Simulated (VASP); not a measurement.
# PbSe (Fm-3m) in VASP: single point with r2SCAN

Aim: the single point of PbSe with r2SCAN.

Everything below comes from runs of VASP 6.6.1. Logs are shortened: lines on timing, memory, paths and dates and some standing lists are left out, and cuts for length are marked.

### Step 1. The cell of the first run

It takes space group Fm-3m (No. 225, cubic). The conventional cell has a = 6.124 Å, b = 6.124 Å, c = 6.124 Å, α = 90.00°, β = 90.00°, γ = 90.00°. Within 4.0 Å of Pb (site symmetry m-3m) lie 6 Se at 3.06 Å. Se (site symmetry m-3m) has 6 Pb at 3.06 Å within 4.0 Å.

### Step 2. Single point, r2SCAN

Input file POSCAR:

```
PbSe
1.0
    0.0000000000      3.0621500000      3.0621500000
    3.0621500000      0.0000000000      3.0621500000
    3.0621500000      3.0621500000      0.0000000000
Pb Se
1 1
Direct
    0.0000000000      0.0000000000      0.0000000000
    0.5000000000      0.5000000000      0.5000000000
```

Input file INCAR.step1:

```
PREC = Accurate
ENCUT = 550
ISMEAR = 0
SIGMA = 0.1
LREAL = F
LASPH = T
NELM = 120
NBANDS = 17
GGA = PE
ALGO = Normal
EDIFF = 1E-5
LWAVE = T
LCHARG = F
GGA_COMPAT = F
```

Input file INCAR.step2:

```
PREC = Accurate
ENCUT = 550
EDIFF = 1E-6
ISMEAR = 0
SIGMA = 0.1
LREAL = F
LASPH = T
NELM = 120
ALGO = Normal
ISIF = 2
LWAVE = F
LCHARG = F
METAGGA = R2SCAN
LMIXTAU = T
NBANDS = 17
ISTART = 1
GGA_COMPAT = F
```

Input file KPOINTS:

```
regular mesh
0
Gamma
  6 6 6
```

Potentials or basis: VASP PAW PBE potentials, release 64 (Pb_d, Se).

On the command line:

```console
$ cat potpaw_PBE.64/Pb_d/POTCAR potpaw_PBE.64/Se/POTCAR > POTCAR
$ cp INCAR.step1 INCAR
$ mpirun -np 1 vasp_std > vasp.out
$ cp INCAR.step2 INCAR
$ mpirun -np 1 vasp_std > vasp.out
```

OUTCAR:

```text
PREC = Accurate
   ENCUT = 550
   EDIFF = 1E-6
   ISMEAR = 0
   LREAL = F
   LASPH = T
   NELM = 120
   ISIF = 2
   METAGGA = R2SCAN
   ISTART = 1

 ion  position               nearest neighbor table
   1  0.000  0.000  0.000-   2 3.06   2 3.06   2 3.06   2 3.06   2 3.06   2 3.06
   2  0.500  0.500  0.500-   1 3.06   1 3.06   1 3.06   1 3.06   1 3.06   1 3.06

  LATTYP: Found a face centered cubic cell.
 ALAT       =     6.1243000000

  Lattice vectors:

 A1 = (   0.0000000000,   3.0621500000,   3.0621500000)
 A2 = (   3.0621500000,   0.0000000000,   3.0621500000)
 A3 = (   3.0621500000,   3.0621500000,   0.0000000000)

Analysis of symmetry for initial positions (statically):
=====================================================================
 Subroutine PRICEL returns:
 Original cell was already a primitive cell.

 Routine SETGRP: Setting up the symmetry group for a
 face centered cubic supercell.

 Subroutine GETGRP returns: Found 48 space group operations
 (whereof 48 operations were pure point group operations)
 out of a pool of 48 trial point group operations.

The static configuration has the point symmetry O_h .

Analysis of symmetry for dynamics (positions and initial velocities):
=====================================================================
 Subroutine PRICEL returns:
 Original cell was already a primitive cell.

 Routine SETGRP: Setting up the symmetry group for a
 face centered cubic supercell.

 Subroutine GETGRP returns: Found 48 space group operations
 (whereof 48 operations were pure point group operations)
 out of a pool of 48 trial point group operations.

The dynamic configuration has the point symmetry O_h .

 Subroutine INISYM returns: Found 48 space group operations
 (whereof 48 operations are pure point group operations),
 and found     1 'primitive' translations

----------------------------------------------------------------------------------------

                                     Primitive cell

  volume of cell :      57.4261

  direct lattice vectors                    reciprocal lattice vectors
     0.000000000  3.062150000  3.062150000    -0.163283967  0.163283967  0.163283967
     3.062150000  0.000000000  3.062150000     0.163283967 -0.163283967  0.163283967
     3.062150000  3.062150000  0.000000000     0.163283967  0.163283967 -0.163283967

  length of vectors
     4.330534060  4.330534060  4.330534060     0.282816127  0.282816127  0.282816127

  position of ions in fractional coordinates (direct lattice)
     0.000000000  0.000000000  0.000000000
     0.500000000  0.500000000  0.500000000

  ion indices of the primitive-cell ions
   primitive index   ion index
                 1           1
                 2           2

----------------------------------------------------------------------------------------

 KPOINTS: regular mesh

Automatic generation of k-mesh.
 Grid dimensions read from file:
 generate k-points for:    6    6    6

 Generating k-lattice:

  Cartesian coordinates                     Fractional coordinates (reciprocal lattice)
    -0.027213995  0.027213995  0.027213995     0.166666667  0.000000000  0.000000000
     0.027213995 -0.027213995  0.027213995     0.000000000  0.166666667  0.000000000
     0.027213995  0.027213995 -0.027213995     0.000000000  0.000000000  0.166666667

  Length of vectors
     0.047136021  0.047136021  0.047136021

  Shift w.r.t. Gamma in fractional coordinates (k-lattice)
     0.000000000  0.000000000  0.000000000

 Subroutine IBZKPT returns following result:
 ===========================================

 Found     16 irreducible k-points:

 Following reciprocal coordinates:
            Coordinates               Weight
  0.000000  0.000000  0.000000      1.000000
  0.166667  0.000000  0.000000      8.000000
  0.333333  0.000000  0.000000      8.000000
  0.500000  0.000000  0.000000      4.000000
  0.166667  0.166667  0.000000      6.000000
  0.333333  0.166667  0.000000     24.000000
[... 8 lines left out ...]
 -0.333333  0.333333  0.166667     24.000000
 -0.333333  0.500000  0.166667     12.000000
   k-points           NKPTS =     16   k-points in BZ     NKDIM =     16   number of bands    NBANDS=     17
   number of dos      NEDOS =    301   number of ions     NIONS =      2
   total plane-waves  NPLWV =  46656
   dimension x,y,z NGX =    36 NGY =   36 NGZ =   36
   dimension x,y,z NGXF=    72 NGYF=   72 NGZF=   72
   ions per type =               1   1
   NGX,Y,Z   is equivalent  to a cutoff of  13.82, 13.82, 13.82 a.u.
   NGXF,Y,Z  is equivalent  to a cutoff of  27.64, 27.64, 27.64 a.u.
 SYSTEM =  unknown system
   PREC   = accura    normal or accurate (medium, high low for compatibility)
   ISTART =      1    job   : 0-new  1-cont  2-samecut
   ICHARG =      0    charge: 1-file 2-atom 10-const
   ISPIN  =      1    spin polarized calculation?
   LNONCOLLINEAR =      F non collinear calculations
   LSORBIT =      F    spin-orbit coupling
   LASPH  =      T    aspherical Exc in radial PAW
   ENCUT  =  550.0 eV  40.42 Ry    6.36 a.u.   8.28  8.28  8.28*2*pi/ulx,y,z
   NELM   =    120;   NELMIN=  2; NELMDL=  0     # of ELM steps
   EDIFF  = 0.1E-05   stopping-criterion for ELM
   LREAL  =      F    real-space projection
   EDIFFG = 0.1E-04   stopping-criterion for IOM
   NSW    =      0    number of steps for IOM
   IBRION =     -1    ionic relax: 0-MD 1-quasi-New 2-CG
   NFREE  =      0    steps in history (QN), initial steepest desc. (CG)
   ISIF   =      2    stress and relaxation
   ISYM   =      2    0-nonsym 1-usesym 2-fastsym
   POTIM  = 0.5000    time-step for ionic-motion
   TEBEG  =    0.0;   TEEND  =   0.0 temperature during run
   PSTRESS=    0.0 pullay stress
   NELECT =      20.0000    total number of electrons
   NUPDOWN=      -1.0000    fix difference up-down
   EMIN   =  10.00;   EMAX   =-10.00  energy-range for DOS
   EFERMI =   0.00;   METHOD = LEGACY
   ISMEAR =     0;   SIGMA  =   0.10  broadening in eV -4-tet -1-fermi 0-gaus
   EFERMI_NEDOS =   21; number of points for ismear=-14 and -15
   IALGO  =     38    algorithm
   IMIX   =      4    mixing-type and parameters
     AMIX     =   0.40;   BMIX     =  1.00
     AMIX_MAG =   1.60;   BMIX_MAG =  1.00
  volume/ion in A,a.u.               =      28.71       193.77
  Fermi-wavevector in a.u.,A,eV,Ry     =   1.151812  2.176610 18.050462  1.326672
  Thomas-Fermi vector in A             =   2.288467
   LORBIT       =      0    0 simple, 1 ext, 2 COOP (PROOUT), +10 PAW based schemes
   METAGGA = R2SCAN    functional components
   LHFCALC =     F    Hartree Fock is set to
   AEXX    =    0.0000 exact exchange contribution
   IVDW    =     0    specifies the selected vdW correction
   LEPSILON=     F    determine dielectric tensor
   LRPA    =     F    only Hartree local field effects (RPA)
 non-spin polarized calculation
 Gauss-broadening in eV      SIGMA  =   0.10
  energy-cutoff  :      550.00
  volume of cell :       57.43
 maximum number of plane-waves:      1700
 NGX is ok and might be reduce to    36

 number of electron      20.0000001 magnetization

 Free energy of the ion-electron system (eV)
  ---------------------------------------------------
  ext. energy  EPLUGINS =         0.00000000
  ---------------------------------------------------
  free energy    TOTEN  =       -71.93442609 eV

  energy without entropy =      -71.93442569  energy(sigma->0) =      -71.93442589

 E-fermi :   5.1931     XC(G=0): -10.0615

 val. band max:        4.9005594443   @ k =   0.5000   0.0000   0.0000
 cond. band min:       5.4855689744   @ k =   0.5000   0.0000   0.0000
 fundamental gap:      0.5850095300
 Fermi energy:         5.1930648172

 k-point     1 :       0.0000    0.0000    0.0000
  band No.  band energies     occupation
      1     -12.5649      2.00000
      2     -12.5649      2.00000
      3     -12.5649      2.00000
      4     -12.5618      2.00000
      5     -12.5618      2.00000
      6      -9.2406      2.00000
[... 9 lines left out ...]
     16      11.8589      0.00000
     17      13.5355      0.00000

 k-point     2 :       0.1667    0.0000    0.0000
  band No.  band energies     occupation
      1     -12.5691      2.00000
      2     -12.5691      2.00000
      3     -12.5640      2.00000
      4     -12.5562      2.00000
      5     -12.5562      2.00000
      6      -9.0265      2.00000
[... 9 lines left out ...]
     16      12.4549      0.00000
     17      15.3446      0.00000

 k-point     3 :       0.3333    0.0000    0.0000
  band No.  band energies     occupation
      1     -12.5822      2.00000
      2     -12.5822      2.00000
      3     -12.5625      2.00000
      4     -12.5399      2.00000
      5     -12.5399      2.00000
      6      -8.4968      2.00000
[... 9 lines left out ...]
     16      13.9563      0.00000
     17      17.3119      0.00000

 k-point     4 :       0.5000    0.0000    0.0000
  band No.  band energies     occupation
      1     -12.5888      2.00000
      2     -12.5888      2.00000
      3     -12.5620      2.00000
      4     -12.5317      2.00000
      5     -12.5317      2.00000
      6      -8.1430      2.00000
[... 9 lines left out ...]
     16      15.5829      0.00000
     17      15.5829      0.00000

 k-point     5 :       0.1667    0.1667    0.0000
  band No.  band energies     occupation
      1     -12.5832      2.00000
      2     -12.5694      2.00000
      3     -12.5571      2.00000
      4     -12.5544      2.00000
      5     -12.5544      2.00000
      6      -8.9492      2.00000
[... 9 lines left out ...]
     16      13.5212      0.00000
     17      14.4015      0.00000

 k-point     6 :       0.3333    0.1667    0.0000
  band No.  band energies     occupation
      1     -12.6065      2.00000
      2     -12.5682      2.00000
      3     -12.5646      2.00000
      4     -12.5448      2.00000
      5     -12.5374      2.00000
      6      -8.5098      2.00000
[... 9 lines left out ...]
     16      14.8875      0.00000
     17      16.3406      0.00000

 k-point     7 :       0.5000    0.1667    0.0000
  band No.  band energies     occupation
      1     -12.6144      2.00000
      2     -12.5765      2.00000
      3     -12.5597      2.00000
      4     -12.5404      2.00000
      5     -12.5298      2.00000
      6      -8.0528      2.00000
[... 9 lines left out ...]
     16      15.8422      0.00000
     17      16.2134      0.00000

 k-point     8 :      -0.3333    0.1667    0.0000
  band No.  band energies     occupation
      1     -12.6004      2.00000
      2     -12.5814      2.00000
      3     -12.5570      2.00000
      4     -12.5399      2.00000
      5     -12.5387      2.00000
      6      -8.1765      2.00000
[... 9 lines left out ...]
     16      15.1313      0.00000
     17      16.5891      0.00000

 k-point     9 :      -0.1667    0.1667    0.0000
  band No.  band energies     occupation
      1     -12.5782      2.00000
      2     -12.5766      2.00000
      3     -12.5624      2.00000
      4     -12.5531      2.00000
      5     -12.5442      2.00000
      6      -8.6965      2.00000
[... 9 lines left out ...]
     16      14.3559      0.00000
     17      15.0047      0.00000

 k-point    10 :       0.3333    0.3333    0.0000
  band No.  band energies     occupation
      1     -12.6549      2.00000
      2     -12.5782      2.00000
      3     -12.5476      2.00000
      4     -12.5322      2.00000
      5     -12.5322      2.00000
      6      -8.2121      2.00000
[... 9 lines left out ...]
     16      15.7138      0.00000
     17      16.6517      0.00000

 k-point    11 :       0.5000    0.3333    0.0000
  band No.  band energies     occupation
      1     -12.6727      2.00000
      2     -12.5741      2.00000
      3     -12.5530      2.00000
      4     -12.5291      2.00000
      5     -12.5249      2.00000
      6      -7.8553      2.00000
[... 9 lines left out ...]
     16      16.6967      0.00000
     17      17.4212      0.00000

 k-point    12 :      -0.3333    0.3333    0.0000
  band No.  band energies     occupation
      1     -12.6446      2.00000
      2     -12.5673      2.00000
      3     -12.5577      2.00000
      4     -12.5404      2.00000
      5     -12.5309      2.00000
      6      -7.8311      2.00000
[... 9 lines left out ...]
     16      14.8634      0.00000
     17      17.0880      0.00000

 k-point    13 :       0.5000    0.5000    0.0000
  band No.  band energies     occupation
      1     -12.7024      2.00000
      2     -12.5827      2.00000
      3     -12.5429      2.00000
      4     -12.5206      2.00000
      5     -12.5205      2.00000
      6      -7.7460      2.00000
[... 9 lines left out ...]
     16      17.3147      0.00000
     17      18.0819      0.00000

 k-point    14 :       0.5000    0.3333    0.1667
  band No.  band energies     occupation
      1     -12.6337      2.00000
      2     -12.5661      2.00000
      3     -12.5651      2.00000
      4     -12.5371      2.00000
      5     -12.5326      2.00000
      6      -8.0830      2.00000
[... 9 lines left out ...]
     16      15.6972      0.00000
     17      16.1180      0.00000

 k-point    15 :      -0.3333    0.3333    0.1667
  band No.  band energies     occupation
      1     -12.6438      2.00000
      2     -12.5700      2.00000
      3     -12.5521      2.00000
      4     -12.5488      2.00000
      5     -12.5261      2.00000
      6      -7.8308      2.00000
[... 9 lines left out ...]
     16      16.8399      0.00000
     17      17.0265      0.00000

 k-point    16 :      -0.3333    0.5000    0.1667
  band No.  band energies     occupation
      1     -12.6743      2.00000
      2     -12.5678      2.00000
      3     -12.5571      2.00000
      4     -12.5368      2.00000
      5     -12.5206      2.00000
      6      -7.7262      2.00000
[... 9 lines left out ...]
     16      17.2170      0.00000
     17      18.0959      0.00000

------------------------ aborting loop because EDIFF is reached ----------------------------------------

  FORCE on cell =-STRESS in cart. coord.  units (eV):
  Direction    XX          YY          ZZ          XY          YZ          ZX
  --------------------------------------------------------------------------------------
  -------------------------------------------------------------------------------------
  Total        0.5109625      0.5109625      0.5109625      0.0000000      0.0000000      0.0000000
  in kB       14.2557554     14.2557554     14.2557554      0.0000000      0.0000000      0.0000000
  external PRESSURE =      14.2557554 kB  Pullay stress =       0.0000000 kB

 VOLUME and BASIS-vectors are now :
 -----------------------------------------------------------------------------
  energy-cutoff  :      550.00
  volume of cell :       57.43
      direct lattice vectors                 reciprocal lattice vectors
     0.000000000  3.062150000  3.062150000    -0.163283967  0.163283967  0.163283967
     3.062150000  0.000000000  3.062150000     0.163283967 -0.163283967  0.163283967
     3.062150000  3.062150000  0.000000000     0.163283967  0.163283967 -0.163283967

 POSITION                                       TOTAL-FORCE (eV/Angst)
 -----------------------------------------------------------------------------------
      0.00000      0.00000      0.00000         0.000000      0.000000      0.000000
      3.06215      3.06215      3.06215        -0.000000      0.000000     -0.000000
 -----------------------------------------------------------------------------------
    total drift:                               -0.000000      0.000000      0.000000

  FREE ENERGIE OF THE ION-ELECTRON SYSTEM (eV)
  ---------------------------------------------------
  free  energy   TOTEN  =       -71.9344260925 eV

  energy  without entropy=      -71.9344256904  energy(sigma->0) =      -71.93442589
```

Wall time 40 s (1 thread of Intel Xeon 8481C, shared host); peak memory 0.21 GiB.

Results:

```yaml
Free_energy: -71.9344 eV
Pressure: 1.4 GPa
Band_gap_on_the_k_mesh: 0.58 eV
```

Caveat: the PAW data sets were made with another functional, which shifts forces and pressure a little; spin-orbit coupling is left out, which moves the levels of the heavy elements.
